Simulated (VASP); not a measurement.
# NaSrI3 in VASP: notebook, part 3 of 3

VASP 6.6.1. Earlier steps stand in the parts before.

## 5. Single point, r2SCAN (epitaxial xy strain +2.5%)

File POSCAR:

```
NaSrI3
1.0
    6.5576309766      0.0000000000      0.0000000000
    0.0000000000      6.5576309766      0.0000000000
    0.0000000000      0.0000000000      6.3606739236
Na Sr I
1 1 3
Direct
    0.0000000000      0.0000000000      0.0000000000
    0.5000000000      0.5000000000      0.5000000000
    0.5000000000      0.5000000000      0.0000000000
    0.5000000000      0.0000000000      0.5000000000
    0.0000000000      0.5000000000      0.5000000000
```

File INCAR.step1:

```
PREC = Accurate ; ENCUT = 520
ISMEAR = 0 ; SIGMA = 0.01
LREAL = False ; LASPH = True
NELM = 80 ; NBANDS = 27
GGA = PE ; ALGO = Normal
EDIFF = 1E-4 ; LWAVE = True
LCHARG = False
```

File INCAR.step2:

```
PREC = Accurate ; ENCUT = 520
EDIFF = 1E-6 ; ISMEAR = 0
SIGMA = 0.01 ; LREAL = False
LASPH = True ; NELM = 80
ALGO = Normal ; ISIF = 2
LWAVE = False ; LCHARG = False
METAGGA = R2SCAN ; LMIXTAU = True
NBANDS = 27 ; ISTART = 1
```

File KPOINTS:

```
regular mesh
0
Gamma
  4 4 4
```

Potentials or basis: VASP PAW PBE potentials, release 64 (Na_pv, Sr_sv, I).

The run is started by

```
$ cat potpaw_PBE.64/Na_pv/POTCAR potpaw_PBE.64/Sr_sv/POTCAR potpaw_PBE.64/I/POTCAR > POTCAR
$ cp INCAR.step1 INCAR
$ mpirun -np 1 vasp_std > vasp.out
$ cp INCAR.step2 INCAR
$ mpirun -np 1 vasp_std > vasp.out
```

OUTCAR:

```text
PREC = Accurate
   ENCUT = 520
   EDIFF = 1E-6
   ISMEAR = 0
   LREAL = False
   LASPH = True
   NELM = 80
   ISIF = 2
   METAGGA = R2SCAN
   ISTART = 1

 ion  position               nearest neighbor table
   1  0.000  0.000  0.000-
   2  0.500  0.500  0.500-   3 3.18   3 3.18   5 3.28   4 3.28   4 3.28   5 3.28
   3  0.500  0.500  0.000-   2 3.18   2 3.18
   4  0.500  0.000  0.500-   2 3.28   2 3.28
   5  0.000  0.500  0.500-   2 3.28   2 3.28

  LATTYP: Found a simple tetragonal cell.
 ALAT       =     6.5576309766
 C/A-ratio  =     0.9699652125

  Lattice vectors:

 A1 = (   6.5576309766,   0.0000000000,   0.0000000000)
 A2 = (   0.0000000000,   6.5576309766,   0.0000000000)
 A3 = (   0.0000000000,   0.0000000000,   6.3606739236)

Analysis of symmetry for initial positions (statically):
=====================================================================
 Subroutine PRICEL returns:
 Original cell was already a primitive cell.

 Routine SETGRP: Setting up the symmetry group for a
 simple tetragonal supercell.

 Subroutine GETGRP returns: Found 16 space group operations
 (whereof 16 operations were pure point group operations)
 out of a pool of 16 trial point group operations.

The static configuration has the point symmetry D_4h.

Analysis of symmetry for dynamics (positions and initial velocities):
=====================================================================
 Subroutine PRICEL returns:
 Original cell was already a primitive cell.

 Routine SETGRP: Setting up the symmetry group for a
 simple tetragonal supercell.

 Subroutine GETGRP returns: Found 16 space group operations
 (whereof 16 operations were pure point group operations)
 out of a pool of 16 trial point group operations.
[... 115 lines left out ...]
   ISMEAR =     0;   SIGMA  =   0.01  broadening in eV -4-tet -1-fermi 0-gaus
   EFERMI_NEDOS =   21; number of points for ismear=-14 and -15
   IALGO  =     38    algorithm
   IMIX   =      4    mixing-type and parameters
     AMIX     =   0.40;   BMIX     =  1.00
     AMIX_MAG =   1.60;   BMIX_MAG =  1.00
  volume/ion in A,a.u.               =      54.71       369.17
  Fermi-wavevector in a.u.,A,eV,Ry     =   0.847885  1.602271  9.781353  0.718909
  Thomas-Fermi vector in A             =   1.963462
   LORBIT       =      0    0 simple, 1 ext, 2 COOP (PROOUT), +10 PAW based schemes
   METAGGA = R2SCAN    functional components
   LHFCALC =     F    Hartree Fock is set to
   AEXX    =    0.0000 exact exchange contribution
   IVDW    =     0    specifies the selected vdW correction
   LEPSILON=     F    determine dielectric tensor
   LRPA    =     F    only Hartree local field effects (RPA)
 non-spin polarized calculation
 Gauss-broadening in eV      SIGMA  =   0.01
  energy-cutoff  :      520.00
  volume of cell :      273.53
 maximum number of plane-waves:      7388
 NGX is ok and might be reduce to    50

 number of electron      38.0000002 magnetization

 Free energy of the ion-electron system (eV)
  ---------------------------------------------------
  ext. energy  EPLUGINS =         0.00000000
  ---------------------------------------------------
  free energy    TOTEN  =       -99.91332168 eV

  energy without entropy =      -99.91332168  energy(sigma->0) =      -99.91332168

 E-fermi :  -0.6436     XC(G=0):  -6.6330

 val. band max:       -0.7466416445   @ k =   0.5000   0.5000   0.5000
 cond. band min:       2.3427325901   @ k =   0.0000   0.0000   0.0000
 fundamental gap:      3.0893742346
 Fermi energy:        -0.6436487848

 k-point     1 :       0.0000    0.0000    0.0000
  band No.  band energies     occupation
      1     -36.0268      2.00000
      2     -26.4745      2.00000
      3     -26.4745      2.00000
      4     -26.4741      2.00000
      5     -17.4453      2.00000
      6     -17.4332      2.00000
[... 529 lines left out ...]
     26       5.9670      0.00000
     27       6.3694      0.00000

------------------------ aborting loop because EDIFF is reached ----------------------------------------

  FORCE on cell =-STRESS in cart. coord.  units (eV):
  Direction    XX          YY          ZZ          XY          YZ          ZX
  --------------------------------------------------------------------------------------
  -------------------------------------------------------------------------------------
  Total       -1.3153834     -1.3153834      0.0651211      0.0000000      0.0000000      0.0000000
  in kB       -7.7048799     -7.7048799      0.3814478      0.0000000      0.0000000      0.0000000
  external PRESSURE =      -5.0094374 kB  Pullay stress =       0.0000000 kB

 VOLUME and BASIS-vectors are now :
 -----------------------------------------------------------------------------
  energy-cutoff  :      520.00
  volume of cell :      273.53
      direct lattice vectors                 reciprocal lattice vectors
     6.557630977  0.000000000  0.000000000     0.152494095  0.000000000  0.000000000
     0.000000000  6.557630977  0.000000000     0.000000000  0.152494095  0.000000000
     0.000000000  0.000000000  6.360673924     0.000000000  0.000000000  0.157216045

 POSITION                                       TOTAL-FORCE (eV/Angst)
 -----------------------------------------------------------------------------------
      0.00000      0.00000      0.00000         0.000000      0.000000      0.000000
      3.27882      3.27882      3.18034         0.000000      0.000000      0.000000
      3.27882      3.27882      0.00000         0.000000      0.000000      0.000000
      3.27882      0.00000      3.18034         0.000000      0.000000      0.000000
      0.00000      3.27882      3.18034         0.000000      0.000000      0.000000
 -----------------------------------------------------------------------------------
    total drift:                                0.000000     -0.000000      0.000000

  FREE ENERGIE OF THE ION-ELECTRON SYSTEM (eV)
  ---------------------------------------------------
  free  energy   TOTEN  =       -99.9133216834 eV

  energy  without entropy=      -99.9133216834  energy(sigma->0) =      -99.91332168
```

OSZICAR.step1:

```text
N       E                     dE             d eps       ncg     rms          rms(c)
DAV:   1     0.267904205901E+03    0.26790E+03   -0.15483E+04  1052   0.114E+03
DAV:   2     0.136604898368E+02   -0.25424E+03   -0.24500E+03  1145   0.251E+02
DAV:   3    -0.137617809446E+02   -0.27422E+02   -0.27334E+02  1468   0.815E+01
DAV:   4    -0.147418428977E+02   -0.98006E+00   -0.97676E+00  1581   0.152E+01
DAV:   5    -0.147713190378E+02   -0.29476E-01   -0.29464E-01  1426   0.165E+00    0.155E+01
DAV:   6    -0.143226964979E+02    0.44862E+00   -0.45818E-01  1218   0.264E+00    0.909E+00
DAV:   7    -0.141019055437E+02    0.22079E+00   -0.59740E-01  1126   0.309E+00    0.113E+00
DAV:   8    -0.140841248170E+02    0.17781E-01   -0.42326E-02  1270   0.958E-01    0.324E-01
DAV:   9    -0.140817926779E+02    0.23321E-02   -0.10223E-02  1120   0.478E-01    0.269E-01
DAV:  10    -0.140818479533E+02   -0.55275E-04   -0.10902E-03  1293   0.147E-01    0.101E-01
DAV:  11    -0.140819489364E+02   -0.10098E-03   -0.11533E-03   985   0.158E-01    0.534E-02
DAV:  12    -0.140819835573E+02   -0.34621E-04   -0.58469E-05  1032   0.452E-02
   1 F= -.14081984E+02 E0= -.14081984E+02  d E =-.294775E-13
```

Wall time 3.9 min (1 thread of AMD EPYC 9R45 (Zen 5), shared host); peak memory 0.43 GiB.

What came out:

* Free energy: -99.9133 eV
* Pressure: -0.5 GPa
* Band gap on the k mesh: 3.09 eV (least direct gap 3.38 eV)

Stress tensor (GPa, compression positive):
```
-0.77  0.00  0.00
 0.00 -0.77  0.00
 0.00  0.00  0.04
```

Caveat: the cell differs from its parent crystal (epitaxial xy strain +2.5%); the PAW data sets were made with another functional, which shifts forces and pressure a little; spin-orbit coupling is left out, which moves the levels of the heavy elements. A k mesh can miss the band edges.

## 6. Single point, HSE06

This run uses another cell than the first one, of 52.37 Å³/atom.

Edit POSCAR of step 5 so:

```diff
@@ -2,5 +2,5 @@
 1.0
-    6.5576309766      0.0000000000      0.0000000000
-    0.0000000000      6.5576309766      0.0000000000
-    0.0000000000      0.0000000000      6.3606739236
+    6.3976887577      0.0000000000      0.0000000000
+    0.0000000000      6.3976887577      0.0000000000
+    0.0000000000      0.0000000000      6.3976887577
 Na Sr I
```

File INCAR.step1:

```
SYSTEM = NaSrI3
PREC = Accurate ; ENCUT = 520
EDIFF = 1E-5 ; ISMEAR = 0
SIGMA = 0.01 ; LREAL = .FALSE.
LASPH = .TRUE. ; NELM = 60
ALGO = Normal ; ISIF = 2
LWAVE = .TRUE. ; LCHARG = .FALSE.
GGA = PE ; NBANDS = 27
```

File INCAR.step2:

```
SYSTEM = NaSrI3
PREC = Accurate ; ENCUT = 520
EDIFF = 1E-6 ; ISMEAR = 0
SIGMA = 0.01 ; LREAL = .FALSE.
LASPH = .TRUE. ; NELM = 60
ALGO = Normal ; ISIF = 2
LWAVE = .FALSE. ; LCHARG = .FALSE.
GGA = PE ; LHFCALC = .TRUE.
HFSCREEN = 0.2079 ; PRECFOCK = Fast
ISTART = 1 ; NBANDS = 27
```

File KPOINTS:

```
Automatic mesh
0
G
  2 2 2
  0 0 0
```

Potentials or basis: VASP PAW PBE potentials, release 64 (Na_pv, Sr_sv, I).

The run is started by

```
$ cat potpaw_PBE.64/Na_pv/POTCAR potpaw_PBE.64/Sr_sv/POTCAR potpaw_PBE.64/I/POTCAR > POTCAR
$ cp INCAR.step1 INCAR
$ mpirun -np 1 vasp_std > vasp.out
$ cp INCAR.step2 INCAR
$ mpirun -np 1 vasp_std > vasp.out
```

It took 1.7 min on 1 thread of AMD EPYC 9R45 (Zen 5), shared host; peak memory 0.41 GiB.

It converged, with:

```
Free energy            : -16.4235 eV
Pressure               : 0.2 GPa
Band gap on the k mesh : 3.34 eV (least direct gap 3.63 eV)
```

Levels at points of the mesh, in eV from the valence-band top:
```
           k point  band 15  band 16  band 17  band 18  band 19  band 20  band 21  band 22  band 23  band 24
(0.00, 0.00, 0.00)    -0.55    -0.55    -0.30    -0.30    -0.30     3.34     5.20     5.20     5.20     5.87
(0.50, 0.00, 0.00)    -0.89    -0.89    -0.66    -0.38    -0.38     4.44     5.31     5.36     6.33     6.33
(0.50, 0.50, 0.00)    -0.87    -0.87    -0.87    -0.87    -0.01     4.50     6.31     6.39     6.39     6.59
(0.50, 0.50, 0.50)    -1.39    -1.39     0.00     0.00     0.00     3.77     6.75     6.75     6.75     7.35
```

Caveat: the k points lie up to 0.49 Å⁻¹ apart; the PAW data sets were made with another functional, which shifts forces and pressure a little; spin-orbit coupling is left out, which moves the levels of the heavy elements.

## 7. Summary

| level | cell | k mesh | grid for exact exchange (PRECFOCK) | share of exact exchange | screening parameter | gap on the mesh (eV) | pressure (GPa) |
| --- | --- | --- | --- | --- | --- | --- | --- |
| HSE06 | a = 6.494 Å, 5 atoms | 2 × 2 × 2 | Fast | 0.25 | 0.2079 1/Å | 3.34 | -0.4 |
| HSE06 | a = 6.526, b = 6.526, c = 6.368 Å, 5 atoms | 2 × 2 × 2 | Fast | 0.25 | 0.2079 1/Å | 3.33 | -0.3 |
| r2SCAN | a = 6.526, b = 6.526, c = 6.368 Å, 5 atoms | 4 × 4 × 4 | - | - | - | 3.09 | -0.4 |
| r2SCAN | a = 6.558, b = 6.558, c = 6.361 Å, 5 atoms | 4 × 4 × 4 | - | - | - | 3.09 | -0.5 |
| HSE06 | a = 6.398 Å, 5 atoms | 2 × 2 × 2 | Fast | 0.25 | 0.2079 1/Å | 3.34 | 0.2 |

Alike in all rows: task single point; potentials or basis VASP PAW PBE potentials, release 64 (Na_pv, Sr_sv, I); no spin polarisation; cutoff (eV) 520; smearing gaussian 0.01 eV.

Caveats: some runs use coarse meshes; the PAW data sets were made with another functional, which shifts forces and pressure a little; spin-orbit coupling is left out, which moves the levels of the heavy elements.

Total energies depend on the potentials used, so only differences within one code and one set of settings carry meaning.
